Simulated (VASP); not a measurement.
# InP: elastic constants with r2SCAN

The system is InP.

```
CELL_PARAMETERS angstrom
0.00000 2.95369 2.95369
2.95369 0.00000 2.95369
2.95369 2.95369 0.00000
ATOMIC_POSITIONS crystal
In 0.00000 0.00000 0.00000
P 0.75000 0.75000 0.75000
```

```yaml
Program: VASP 6.6.1
Task: elastic constants
Functional: r2SCAN
Potentials_or_basis: VASP PAW PBE potentials, release 64 (In_d, P)
Cutoff: 550 eV
k_mesh: 8 × 8 × 8
Occupations: gaussian, width 0.01 eV
Spin: no spin polarisation
Dipole_correction: no
Ions_in_elastic_constants: relaxed
Further_INCAR_settings: ALGO = Normal; EDIFF = 1e-08; NBANDS = 16; IBRION = 6; POTIM = 0.015; NSW = 1; ISIF = 3
```

```json
{"Elastic constants C11, C12, C44": "98, 53, 47 GPa", "Voigt bulk modulus": "68 GPa", "Highest phonon frequency at Γ, LO-TO splitting left out": "295 cm⁻¹"}
```

Phonon frequencies in cm⁻¹ (negative: imaginary):
| q point | frequencies |
| --- | --- |
| (0.000, 0.000, 0.000) | 0 0 0 295 295 295 |

Elastic tensor in Voigt notation (GPa, in the Cartesian axes of the cell as first typed):
```
98 53 53  0  0  0
53 98 53  0  0  0
53 53 98  0  0  0
 0  0  0 47  0  0
 0  0  0  0 47  0
 0  0  0  0  0 47
```

Clamped-ion elastic tensor (GPa):
```
98 53 53  0  0  0
53 98 53  0  0  0
53 53 98  0  0  0
 0  0  0 69  0  0
 0  0  0  0 69  0
 0  0  0  0  0 69
```

It took 120 min on 1 thread of Oxide Virtual Turin-like Processor, with other jobs on the host, peak memory 0.33 GiB.

Caveat: the PAW data sets were made with another functional, which shifts forces and pressure a little.
